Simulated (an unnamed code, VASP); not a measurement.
**Co in VASP and in the unnamed code**

```
Co
1.0
     2.51902    0.00000    0.00000
    -1.25951    2.18153    0.00000
     0.00000    0.00000    8.24687
Co
4
Direct
  0.66667 0.33333 0.75000
  0.00000 0.00000 0.50000
  0.33333 0.66667 0.25000
  0.00000 0.00000 0.00000
```

Alike in both runs: task single point; functional PBEsol; dispersion D3(BJ); k mesh 12 × 12 × 4; occupations fermi-dirac, width 0.05 eV; collinear spin.

```csv
,VASP,unnamed code
version,VASP 6.6.1,unnamed code
potentials or method,"VASP PAW PBE potentials, release 64 (Co)",unnamed-code PAW
plane-wave cutoff (eV),520,420
valence electrons in the cell,36,68
```

```csv
,VASP,unnamed code,unnamed code less VASP
gap on the k mesh at the Fermi level (eV),none,none,-
pressure (GPa),-22.1,-21.7,+0.45
"traceless stress, the component that is largest in VASP (GPa)",-2.12,-2.12,+0.005
net moment per atom (μB),1.69,1.70,+0.008
size of the moment on the site where the two differ most (μB),1.71,1.77,+0.057
```

VASP's potentials were made for PBE, not for PBEsol. Site moments also hang on the region over which each program counts them. A gap of «none» marks a metal or a gap that the smearing closes. VASP's potentials hold 36 valence electrons a cell and the unnamed code's 68, so a difference there can come from the potentials and not from the codes.

How long it took:

|  | VASP | unnamed code |
| --- | --- | --- |
| wall time | not given | 19 s |
| run on | 1 core | 2 threads |
| processor | virtual AMD Turin | Arm Neoverse N1 |
| launch command | `mpirun -np 1 vasp_std > vasp.out` | `dft run input.yaml --threads 2 --pin off --max-ram 5120MiB --backend cpu --events-out ev --progress --plain --runs-dir out` |

Each run was timed once on a shared host, so it is rough. A time includes anything else that the run computed. The unnamed code was a development build.
